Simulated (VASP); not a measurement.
# ZrSi22O48 (a cell with a defect) in VASP: single point with PBEsol

Aim: the single point of ZrSi22O48 (a cell with a defect) with PBEsol.

All numbers are computed with VASP 6.6.1; they aren't measurements. Logs are shortened: lines on timing, memory, paths and dates and some standing lists are left out, and cuts for length are marked.

### Step 1. The cell of the first run

The cell holds a defect, 71 atoms: a = 9.902 Å, b = 9.902 Å, c = 10.886 Å, α = 90.00°, β = 90.00°, γ = 120.00°.

### Step 2. Single point, PBEsol, collinear spin

File INCAR:

```
SYSTEM = ZrSi22O48
PREC     = Accurate       ! precision mode
ENCUT    = 520            ! plane-wave cutoff, eV
EDIFF    = 1E-6           ! SCF threshold, eV
ISMEAR   = -1             ! smearing method
SIGMA    = 0.05           ! smearing width, eV
LREAL    = Auto         
LASPH    = .TRUE.         ! aspherical terms in the spheres
NELM     = 200            ! most SCF steps
ALGO     = Normal         ! electronic algorithm
ISIF     = 2              ! what is computed and relaxed
LWAVE    = .FALSE.        ! write WAVECAR
LCHARG   = .FALSE.        ! write CHGCAR
ISPIN    = 2              ! spin polarisation
MAGMOM   = 0 0 0 0 0 0 0 0 0 0 0 0 0 0 0 0 0 0 0 0 0 0 0.222 0.222 0.222 0 0 0 0 0 0 0.222 0 0 0 0 0 0 0 0.222 0 0 0 0 0 0 0 0.222 0 0 0 0 0 0 0 0 0 0.222 0 0 0 0 0 0 0.222 0.222 0 0 0 0 0 ! initial moments
LORBIT   = 11             ! projections on sites
LMAXMIX  = 4              ! l up to which the mixer works
GGA      = PS             ! functional
NBANDS   = 239            ! bands
ISYM     = -1           
GGA_COMPAT= .FALSE.      
KPAR     = 1
```

File KPOINTS:

```
explicit points
1
Reciprocal
  0.25000000   0.25000000   0.25000000 1
```

File POSCAR:

```
ZrSi22O48
1.0
    9.9016390000      0.0000000000      0.0000000000
   -4.9508190000      8.5750710000      0.0000000000
    0.0000000000      0.0000000000     10.8858800000
Si Zr O
22 1 48
Direct
    0.2353230000      0.9976690000      0.6738380000
    0.2326610000      0.4930100000      0.1672320000
    0.2267510000      0.5241910000      0.6748530000
    0.7257810000      0.9950880000      0.1691430000
    0.7387540000      0.9965810000      0.6691210000
    0.7381140000      0.4895280000      0.1578010000
    0.7451560000      0.4918840000      0.6589750000
    0.0017720000      0.2325970000      0.3235980000
    0.0087130000      0.2340110000      0.8303930000
    0.9950650000      0.7348010000      0.3169290000
    0.9855250000      0.7306880000      0.8347920000
    0.5270980000      0.2269260000      0.3257700000
    0.5086120000      0.2337990000      0.8281920000
    0.4894500000      0.7312750000      0.3372220000
    0.4813760000      0.7601160000      0.8497870000
    0.2753650000      0.2594220000      0.9972420000
    0.2536910000      0.7801620000      0.0187160000
    0.2541880000      0.7700240000      0.4960100000
    0.7727830000      0.2624820000      0.9965830000
    0.7821810000      0.2591920000      0.4958800000
    0.7398830000      0.7535010000      0.0022500000
    0.7642310000      0.7602860000      0.4930850000
    0.2949820000      0.2930200000      0.4982080000
    0.2255210000      0.1218320000      0.1039480000
    0.2078260000      0.1358550000      0.6256160000
    0.2192160000      0.6326630000      0.1037560000
    0.1784650000      0.6382500000      0.6038880000
    0.7031550000      0.1294900000      0.1031640000
    0.7126150000      0.1286250000      0.6036030000
    0.6984100000      0.6173370000      0.1027800000
    0.7213770000      0.6264200000      0.5960050000
    0.3651280000      0.0597550000      0.3006590000
    0.3715530000      0.0664660000      0.7783090000
    0.3562360000      0.5642080000      0.2811300000
    0.3296600000      0.6079230000      0.7959170000
    0.8572890000      0.0701770000      0.2754200000
    0.8771940000      0.0717490000      0.7702670000
    0.8573610000      0.5613280000      0.2739130000
    0.8718240000      0.5631830000      0.7701500000
    0.4880090000      0.3109740000      0.4373470000
    0.4396210000      0.3003980000      0.9331260000
    0.4164120000      0.7889770000      0.4444690000
    0.4197310000      0.8427720000      0.9475320000
    0.9498420000      0.2898080000      0.4465590000
    0.9341860000      0.2843700000      0.9416350000
    0.9229110000      0.8030550000      0.4182060000
    0.8834500000      0.7829590000      0.9155720000
    0.1471420000      0.2127020000      0.3635630000
    0.1455210000      0.2088350000      0.8890950000
    0.1326420000      0.7187870000      0.3823700000
    0.1132630000      0.7205910000      0.9204070000
    0.6669570000      0.2005370000      0.3768440000
    0.6454120000      0.2100140000      0.8866170000
    0.6217430000      0.6998530000      0.3954470000
    0.5855540000      0.6995010000      0.9188480000
    0.0605130000      0.3663130000      0.2172310000
    0.0734040000      0.3668100000      0.7236930000
    0.0419910000      0.8293820000      0.1841500000
    0.0738020000      0.8589740000      0.7283300000
    0.5791050000      0.3385980000      0.2059250000
    0.5780220000      0.3592390000      0.7155090000
    0.5625040000      0.8622500000      0.2292940000
    0.5775620000      0.8765040000      0.7378810000
    0.2949590000      0.4117600000      0.0698730000
    0.3238130000      0.4811440000      0.5785790000
    0.2685110000      0.9240360000      0.1097920000
    0.2914020000      0.9343560000      0.5573590000
    0.8112500000      0.4304380000      0.0515040000
    0.8064150000      0.4199400000      0.5540030000
    0.7854180000      0.9171330000      0.0678620000
    0.7879730000      0.9141250000      0.5636650000
```

Potentials or basis: VASP PAW PBE potentials, release 64 (Si, Zr_sv, O).

Run with:

```sh
cat potpaw_PBE.64/Si/POTCAR potpaw_PBE.64/Zr_sv/POTCAR potpaw_PBE.64/O/POTCAR > POTCAR
mpirun -np 4 vasp_std > vasp.out
```

OUTCAR:

```text
SYSTEM = ZrSi22O48
   PREC = Accurate
   ENCUT = 520
   EDIFF = 1E-6
   ISMEAR = -1
   LREAL = Auto
   LASPH = .TRUE.
   NELM = 200
   ISIF = 2
   ISPIN = 2
   LORBIT = 11
   GGA = PS
   ISYM = -1

 ion  position               nearest neighbor table
   1  0.235  0.998  0.674-  25 1.61  59 1.61  67 1.63  33 1.63  18 3.05  13 3.05  11 3.10  23 3.29

   2  0.233  0.493  0.167-  26 1.61  56 1.62  64 1.63  34 1.63   8 2.98  14 3.08
   3  0.227  0.524  0.675-  65 1.62  35 1.62  27 1.63  57 1.63  18 3.02  15 3.09   9 3.10  23 3.31

   4  0.726  0.995  0.169-  70 1.62  36 1.62  28 1.62  62 1.63  21 3.06   8 3.07  19 3.09  14 3.09

   5  0.739  0.997  0.669-  71 1.62  29 1.62  63 1.62  37 1.62  20 3.06   9 3.08  22 3.13  15 3.14
[... 14 lines left out ...]
  14  0.489  0.731  0.337-  54 1.62  42 1.62  62 1.63  34 1.63  18 3.07   2 3.08   4 3.09  22 3.10

  15  0.481  0.760  0.850-  35 1.61  55 1.62  63 1.62  43 1.64  17 2.99  21 3.08   3 3.09   5 3.14

  16  0.275  0.259  0.997-  41 1.62  64 1.63  49 1.63  24 1.67  13 3.06   9 3.11
  17  0.254  0.780  0.019-  51 1.61  26 1.61  43 1.63  66 1.68  15 2.99
  18  0.254  0.770  0.496-  50 1.62  42 1.62  67 1.62  27 1.63   3 3.02   1 3.05  14 3.07  10 3.10

  19  0.773  0.262  0.997-  45 1.62  68 1.62  53 1.62  28 1.63   6 3.00   9 3.08   4 3.09  13 3.09

  20  0.782  0.259  0.496-  69 1.62  29 1.62  44 1.62  52 1.63   8 2.98  12 3.02   5 3.06   7 3.07
[... 41 lines left out ...]
  58  0.042  0.829  0.184-  10 1.66
  59  0.074  0.859  0.728-   1 1.61  11 1.62
  60  0.579  0.339  0.206-  12 1.62   6 1.62
  61  0.578  0.359  0.716-  13 1.63   7 1.63
  62  0.563  0.862  0.229-   4 1.63  14 1.63
  63  0.578  0.877  0.738-  15 1.62   5 1.62
  64  0.295  0.412  0.070-  16 1.63   2 1.63
  65  0.324  0.481  0.579-   3 1.62  23 1.95
  66  0.269  0.924  0.110-  17 1.68
  67  0.291  0.934  0.557-  18 1.62   1 1.63
  68  0.811  0.430  0.052-   6 1.62  19 1.62
  69  0.806  0.420  0.554-  20 1.62   7 1.62
  70  0.785  0.917  0.068-  21 1.61   4 1.62
  71  0.788  0.914  0.564-  22 1.61   5 1.62

IMPORTANT INFORMATION: All symmetrisations will be switched off!
NOSYMM: (Re-)initialisation of all symmetry stuff for point group C_1.

----------------------------------------------------------------------------------------

                                     Primitive cell

  volume of cell :     924.2902

  direct lattice vectors                    reciprocal lattice vectors
     9.901639000  0.000000000  0.000000000     0.100993381  0.058308549  0.000000000
    -4.950819000  8.575071000  0.000000000     0.000000000  0.116617110  0.000000000
     0.000000000  0.000000000 10.885880000     0.000000000  0.000000000  0.091862119

  length of vectors
     9.901639000  9.901638825 10.885880000     0.116617108  0.116617110  0.091862119

  position of ions in fractional coordinates (direct lattice)
     0.235323000  0.997669000  0.673838000
     0.232661000  0.493010000  0.167232000
     0.226751000  0.524191000  0.674853000
     0.725781000  0.995088000  0.169143000
     0.738754000  0.996581000  0.669121000
     0.738114000  0.489528000  0.157801000
[... 63 lines left out ...]
     0.785418000  0.917133000  0.067862000
     0.787973000  0.914125000  0.563665000

  ion indices of the primitive-cell ions
   primitive index   ion index
                 1           1
                 2           2
                 3           3
                 4           4
                 5           5
                 6           6
[... 63 lines left out ...]
                70          70
                71          71

----------------------------------------------------------------------------------------

 KPOINTS: explicit points

Read explicit list of k-points.

 Found      1 k-points:

 Following reciprocal coordinates:
[... 34 lines left out ...]
   EFERMI =   0.00;   METHOD = LEGACY
   ISMEAR =    -1;   SIGMA  =   0.05  broadening in eV -4-tet -1-fermi 0-gaus
   EFERMI_NEDOS =   21; number of points for ismear=-14 and -15
   IALGO  =     38    algorithm
   IMIX   =      4    mixing-type and parameters
     AMIX     =   0.40;   BMIX     =  1.00
     AMIX_MAG =   1.60;   BMIX_MAG =  1.00
  volume/ion in A,a.u.               =      13.02        87.85
  Fermi-wavevector in a.u.,A,eV,Ry     =   1.225790  2.316407 20.443574  1.502560
  Thomas-Fermi vector in A             =   2.360815
   LORBIT       =     11    0 simple, 1 ext, 2 COOP (PROOUT), +10 PAW based schemes
   GGA     = PS    functional components
   LHFCALC =     F    Hartree Fock is set to
   AEXX    =    0.0000 exact exchange contribution
   IVDW    =     0    specifies the selected vdW correction
   LEPSILON=     F    determine dielectric tensor
   LRPA    =     F    only Hartree local field effects (RPA)
 spin polarized calculation
  energy-cutoff  :      520.00
  volume of cell :      924.29
 maximum number of plane-waves:     24895
 NGX is ok and might be reduce to    80
   NGX = 37   NGY = 37   NGZ = 41

 number of electron     387.9999980 magnetization      -0.0015586

 number of electron     387.9999980 magnetization       0.0004532

 Free energy of the ion-electron system (eV)
  ---------------------------------------------------
  ext. energy  EPLUGINS =         0.00000000
  ---------------------------------------------------
  free energy    TOTEN  =      -573.01618175 eV

  energy without entropy =     -572.81054063  energy(sigma->0) =     -572.91336119

 E-fermi :   1.4102     XC(G=0):  -9.3349

 val. band max:        1.3752672612   @ k =   0.2500   0.2500   0.2500
 cond. band min:       1.4509319962   @ k =   0.2500   0.2500   0.2500
 fundamental gap:      0.0756647350
 Fermi energy:         1.4102248655

 spin component 1

 k-point     1 :       0.2500    0.2500    0.2500
  band No.  band energies     occupation
      1     -45.6976      1.00000
      2     -24.2166      1.00000
      3     -24.1728      1.00000
      4     -24.1605      1.00000
      5     -18.3755      1.00000
      6     -18.2611      1.00000
[... 198 lines left out ...]
    205       8.3088      0.00000
    206       8.5985      0.00000
 Fermi energy:         1.4102248655

 spin component 2

 k-point     1 :       0.2500    0.2500    0.2500
  band No.  band energies     occupation
      1     -45.6976      1.00000
      2     -24.2166      1.00000
      3     -24.1728      1.00000
      4     -24.1605      1.00000
      5     -18.3755      1.00000
      6     -18.2611      1.00000
[... 198 lines left out ...]
    205       8.3088      0.00000
    206       8.5985      0.00000
 [bands above 206 left out]

------------------------ aborting loop because EDIFF is reached ----------------------------------------

  FORCE on cell =-STRESS in cart. coord.  units (eV):
  Direction    XX          YY          ZZ          XY          YZ          ZX
  --------------------------------------------------------------------------------------
  -------------------------------------------------------------------------------------
  Total        6.2150847      3.9093592      3.0587134     -3.2854676      2.5232300      1.5973756
  in kB       10.7733130      6.7765369      5.3020158     -5.6950746      4.3738014      2.7689128
  external PRESSURE =       7.6172885 kB  Pullay stress =       0.0000000 kB

 VOLUME and BASIS-vectors are now :
 -----------------------------------------------------------------------------
  energy-cutoff  :      520.00
  volume of cell :      924.29
      direct lattice vectors                 reciprocal lattice vectors
     9.901639000  0.000000000  0.000000000     0.100993381  0.058308549  0.000000000
    -4.950819000  8.575071000  0.000000000     0.000000000  0.116617110  0.000000000
     0.000000000  0.000000000 10.885880000     0.000000000  0.000000000  0.091862119

 POSITION                                       TOTAL-FORCE (eV/Angst)
 -----------------------------------------------------------------------------------
     -2.60920      8.55508      7.33532         0.034787     -0.013175     -0.051728
     -0.13708      4.22760      1.82047         0.017451     -0.059768      0.082494
     -0.34997      4.49498      7.34637        -0.052133     -0.059842     -0.018079
      2.25992      8.53295      1.84127        -0.029746      0.050045      0.027920
      2.38098      8.54575      7.28397        -0.001459      0.024417      0.000395
      4.88497      4.19774      1.71780        -0.012737     -0.054802      0.057392
[... 63 lines left out ...]
      3.23637      7.86448      0.73874         0.003476     -0.004387     -0.008954
      3.27656      7.83869      6.13599         0.015248      0.002226     -0.015720
 -----------------------------------------------------------------------------------
    total drift:                               -0.010389      0.020615     -0.011518

  FREE ENERGIE OF THE ION-ELECTRON SYSTEM (eV)
  ---------------------------------------------------
  free  energy   TOTEN  =      -573.0161817513 eV

  energy  without entropy=     -572.8105406328  energy(sigma->0) =     -572.91336119

 total charge

# of ion       s       p       d       tot
------------------------------------------
    1        0.654   1.008   0.000   1.661
    2        0.644   0.992   0.000   1.635
    3        0.653   1.006   0.000   1.659
    4        0.647   0.998   0.000   1.644
    5        0.644   0.998   0.000   1.642
    6        0.651   1.001   0.000   1.652
[... 63 lines left out ...]
   70        1.547   3.682   0.000   5.229
   71        1.543   3.688   0.000   5.231
--------------------------------------------------
tot         90.993 202.260   1.664 294.917

 magnetization (x)

# of ion       s       p       d       tot
------------------------------------------
    1       -0.000  -0.000   0.000  -0.000
    2       -0.000  -0.000   0.000  -0.000
    3       -0.000  -0.000   0.000  -0.000
    4        0.000   0.000   0.000   0.000
    5       -0.000  -0.000   0.000  -0.000
    6       -0.000  -0.000   0.000  -0.000
[... 63 lines left out ...]
   70        0.000   0.000   0.000   0.000
   71        0.000   0.000   0.000   0.000
--------------------------------------------------
tot         -0.000  -0.001  -0.000  -0.001
```

It took 22 min on 4 MPI ranks of Intel Xeon 6975P-C (Granite Rapids), shared host; peak memory 0.61 GiB.

What came out:

```yaml
Free_energy: -573.0162 eV
Pressure: 0.8 GPa
Largest_force: 1.345 eV/Å
Net_moment: 0.00 μB per cell
Valence_electrons_inside_the_program's_atomic_spheres: Si 1.66, 1.64, 1.65, 1.67 (each value once); Zr 9.94; O 4.85, 5.15, 5.23, 5.21, 5.22, 4.88, 5.20, 5.13, 5.24, 4.87, 4.80 (each value once)
```

Forces in eV/Å, atoms in the order of the input:
```
Si   0.035 -0.013 -0.052
Si   0.017 -0.060  0.082
Si  -0.052 -0.060 -0.018
Si  -0.030  0.050  0.028
Si  -0.001  0.024  0.000
Si  -0.013 -0.055  0.057
Si  -0.017 -0.038  0.005
Si   0.002 -0.060 -0.008
Si   0.085 -0.028  0.033
Si   0.353 -0.030 -0.125
Si  -0.042  0.003  0.004
Si  -0.386 -0.848 -0.154
Si  -0.049  0.030  0.036
Si  -0.003  0.008  0.005
Si   0.112 -0.023 -0.107
Si   0.270 -0.558  0.471
Si  -0.097 -0.406 -0.257
Si   0.037  0.169  0.014
Si  -0.009  0.028  0.027
Si  -0.049 -0.020 -0.030
Si   0.075  0.009  0.008
Si  -0.092 -0.025  0.047
Zr   0.137 -0.027 -0.070
O   -0.254  0.544 -0.383
O   -0.068  0.026  0.029
O    0.018  0.015 -0.038
O   -0.039 -0.003  0.015
O   -0.007 -0.014 -0.007
O   -0.012 -0.002  0.023
O   -0.031  0.061  0.002
O    0.001  0.032 -0.014
O    0.338  0.520  0.259
O    0.013 -0.039  0.015
O   -0.017 -0.016 -0.015
O   -0.002  0.026  0.064
O   -0.008 -0.018  0.019
O   -0.014 -0.035 -0.003
O   -0.154 -0.043  0.128
O    0.010 -0.020  0.013
O   -0.101  0.238  0.173
O    0.106  0.078 -0.139
O    0.018 -0.013  0.006
O   -0.107  0.084  0.125
O    0.045  0.038  0.022
O    0.013  0.013  0.004
O    0.022  0.027 -0.062
O   -0.010 -0.013 -0.018
O    0.036 -0.015 -0.034
O   -0.080  0.043 -0.113
O   -0.044 -0.054 -0.067
O    0.049 -0.008  0.013
O    0.149  0.048  0.019
O    0.022 -0.024 -0.017
O    0.041  0.000 -0.004
O   -0.049 -0.010 -0.017
O   -0.024  0.028 -0.033
O   -0.012  0.020 -0.025
O    0.999  0.301 -0.607
O   -0.013 -0.025 -0.001
O    0.053  0.182 -0.071
O   -0.007  0.014 -0.031
O   -0.013 -0.028 -0.027
O   -0.026 -0.030  0.025
O   -0.091  0.154  0.035
O    0.021  0.067 -0.004
O   -1.098 -0.238  0.740
O   -0.009 -0.033  0.070
O    0.031  0.022 -0.041
O    0.002  0.031 -0.001
O    0.003 -0.004 -0.009
O    0.015  0.002 -0.016
```

Caveat: the PAW data sets were made with another functional, which shifts forces and pressure a little.
